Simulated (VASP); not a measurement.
Set up this calculation in VASP 6.6.1, as the native input.

```
Task                   : single point
Functional             : r2SCAN
Potentials or basis    : VASP PAW PBE potentials, release 64 (Al, Cu)
Cutoff                 : 520 eV
k mesh                 : 11 × 16 × 4
Occupations            : gaussian, width 0.15 eV
Spin                   : no spin polarisation
Dipole correction      : no
Further INCAR settings : ALGO = Normal; EDIFF = 1e-06; NBANDS = 36
```

Crystal: Al2Cu.

```xyz
9
Lattice="0.0000 -4.0880 0.0000 0.0000 0.0000 -2.8513 13.2641 0.0000 0.0000" Properties=species:S:1:pos:R:3 pbc="T T T"
Al    1.0218    0.0000   -1.4257
Al    5.1098    0.0000   -1.4257
Al    9.1979    0.0000   -1.4257
Al   11.2419   -2.0440   -1.4257
Al    3.0658   -2.0440   -1.4257
Al    7.1538   -2.0440   -1.4257
Cu    3.0658    0.0000    0.0000
Cu    7.1538    0.0000    0.0000
Cu   11.2419    0.0000    0.0000
```

This cell differs from its parent crystal: the distance across one plane changed.

The input as run:

POSCAR

```
Al2Cu
1.0
    0.0000000000     -4.0880282815      0.0000000000
    0.0000000000      0.0000000000     -2.8513253939
   13.2640848444      0.0000000000      0.0000000000
Al Cu
6 3
Direct
    0.0000000000      0.5000000000      0.0770352935
    0.0000000000      0.5000000000      0.3852381080
    0.0000000000      0.5000000000      0.6934409226
    0.5000000000      0.5000000000      0.8475423299
    0.5000000000      0.5000000000      0.2311367008
    0.5000000000      0.5000000000      0.5393395153
    0.0000000000      0.0000000000      0.2311367008
    0.0000000000      0.0000000000      0.5393395153
    0.0000000000      0.0000000000      0.8475423299
```

INCAR.step1

```
  PREC = Accurate
  ENCUT = 520
  ISMEAR = 0
  SIGMA = 0.15
  LREAL = F
  LASPH = T
  NELM = 60
  NBANDS = 36
  GGA = PE
  ALGO = Normal
  EDIFF = 1E-4
  LWAVE = T
  LCHARG = F
  KPAR = 4
```

INCAR.step2

```
  PREC = Accurate
  ENCUT = 520
  EDIFF = 1E-6
  ISMEAR = 0
  SIGMA = 0.15
  LREAL = F
  LASPH = T
  NELM = 60
  ALGO = Normal
  ISIF = 2
  LWAVE = F
  LCHARG = T
  METAGGA = R2SCAN
  LMIXTAU = T
  LVHAR = T
  NBANDS = 36
  ISTART = 1
  KPAR = 4
```

KPOINTS

```
Automatic mesh
0
Gamma
  11 16 4
```

Potentials or basis: VASP PAW PBE potentials, release 64 (Al, Cu).

Launch:

```console
$ cat potpaw_PBE.64/Al/POTCAR potpaw_PBE.64/Cu/POTCAR > POTCAR
$ cp INCAR.step1 INCAR
$ mpirun -np 4 vasp_std > vasp.out
$ cp INCAR.step2 INCAR
$ mpirun -np 4 vasp_std > vasp.out
```

Results of the run:

| Property | Result |
| --- | --- |
| Pressure | -2.1 GPa |
| Largest force | 0.947 eV/Å |
| Band gap on the k mesh | zero (an odd number of electrons rules out a gap without spin polarisation) |

Caveat: the cell differs from its parent crystal (the distance across one plane changed); the PAW data sets were made with another functional, which shifts forces and pressure a little.

Run time: 22 min on 4 MPI ranks on Oxide Virtual Turin-like Processor (shared host), peak memory 0.76 GiB a rank.
